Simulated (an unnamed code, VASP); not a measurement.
## Two plane-wave programs on Te2Mo

Contents of INCAR:

```
SYSTEM = Te2Mo
  PREC = Accurate
  ENCUT = 520
  EDIFF = 1E-6
  ISMEAR = -1
  SIGMA = 0.02
  LREAL = .FALSE.
  LASPH = .TRUE.
  NELM = 150
  ALGO = Normal
  ISIF = 2
  LWAVE = .FALSE.
  LCHARG = .FALSE.
  MAGMOM = 0 0 0 0 0 0 0 0 0
  LORBIT = 11
  LSORBIT = .TRUE.
  GGA_COMPAT = .FALSE.
  LORBMOM = .TRUE.
  LMAXMIX = 4
  LDIPOL = .TRUE.
  IDIPOL = 3
  DIPOL = 0.5 0.5 0.285
  GGA = PE
  NBANDS = 39
```

The input KPOINTS:

```
regular mesh
0
G
  12 12 1
  0 0 0
```

POSCAR

```
Te2Mo
1.0
    3.5613611594      0.0000000000      0.0000000000
   -1.7806805797      3.0842292361      0.0000000000
    0.0000000000      0.0000000000     31.5341825584
Mo Te
1 2
Direct
    0.3333333333      0.6666666667      0.2854045759
    0.6666666667      0.3333333333      0.3421377291
    0.6666666667      0.3333333333      0.2286714228
```

Input for the unnamed code:

```yaml
crystal:
  lattice:
    - [3.5613611594, 0.0, 0.0]
    - [-1.7806805797, 3.0842292361, 0.0]
    - [0.0, 0.0, 31.5341825584]
  atoms:
    - { symbol: Mo, position: [0.3333333333, 0.6666666667, 0.2854045759] }
    - { symbol: Te, position: [0.6666666667, 0.3333333333, 0.3421377291] }
    - { symbol: Te, position: [0.6666666667, 0.3333333333, 0.2286714228] }
  periodic: [true, true, false]
kpoints:
  mp_grid: { grid: [12, 12, 1] }
  band_path:
    path: [[0.0, 0.0, 0.0], [0.5, 0.0, 0.0], [0.3333333333, 0.3333333333, 0.0]]
    npoints: 1
hamiltonian:
  xc: pbe
scf:
  occupations: { method: fermi_dirac, width: 0.02 }
  n_extra_bands: 8
magnetization:
  noncollinear: true
  spin_orbit: true
output:
  forces: true
  stress: true
  eigenvalues: true
```

Alike in both runs: task single point; functional PBE; k mesh 12 × 12 × 1; occupations fermi-dirac, width 0.02 eV; non-collinear spin, spin-orbit coupling.

```csv
,VASP,unnamed code
version,VASP 6.6.1,unnamed code
potentials or method,"VASP PAW PBE potentials, release 64 (Mo_sv, Te)","plane waves, PAW"
plane-wave cutoff (eV),520,420
valence electrons in the cell,26,46
```

```csv
,VASP,unnamed code,unnamed code less VASP
rms of the force components (eV/Å),0.120,0.111,-0.0086
```

Atom by atom the forces differ by 0.009 eV/Å (rms over components). The functional is the same, so the differences come from potentials, cutoffs and numerics. VASP's potentials hold 26 valence electrons a cell and the unnamed code's 46, so a difference there can come from the potentials and not from the codes.
